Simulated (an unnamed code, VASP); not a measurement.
## Two plane-wave programs on CO2

```
C O
1.0
     2.57249   -2.36642    0.00000
     2.57249    2.36642    0.00000
     0.00000    0.00000    6.43231
C O
2 4
Direct
  0.00000 0.00000 0.00000
  0.50000 0.50000 0.50000
  0.79883 0.20117 0.89153
  0.20117 0.79883 0.10847
  0.70117 0.29883 0.39153
  0.29883 0.70117 0.60847
```

Alike in both runs: task single point; functional PBE; k mesh 6 × 6 × 4; occupations gaussian, width 0.02 eV; no spin polarisation.

```csv
,VASP,unnamed code
version,VASP 6.6.1,unnamed code
potentials or method,"VASP PAW PBE potentials, release 64 (C, O)","scalar-relativistic, plane waves, PAW"
plane-wave cutoff (eV),520,420
valence electrons in the cell,32,32
```

|  | VASP | unnamed code | unnamed code less VASP |
| --- | --- | --- | --- |
| gap on the k mesh at the Fermi level (eV) | 6.48 | 6.51 | +0.028 |
| least direct gap on the mesh (eV) | 7.14 | 7.17 | +0.029 |
| pressure (GPa) | 0.8 | -0.8 | -1.56 |
| traceless stress, the component that is largest in VASP (GPa) | 2.65 | 4.49 | +1.836 |
| rms of the force components (eV/Å) | 0.335 | 0.609 | +0.2735 |

Atom by atom the forces differ by 0.274 eV/Å (rms over components). The functional is the same, so the differences come from potentials, cutoffs and numerics.

Noted on VASP's run: the standard files for N, O and F lose accuracy on very short bonds.
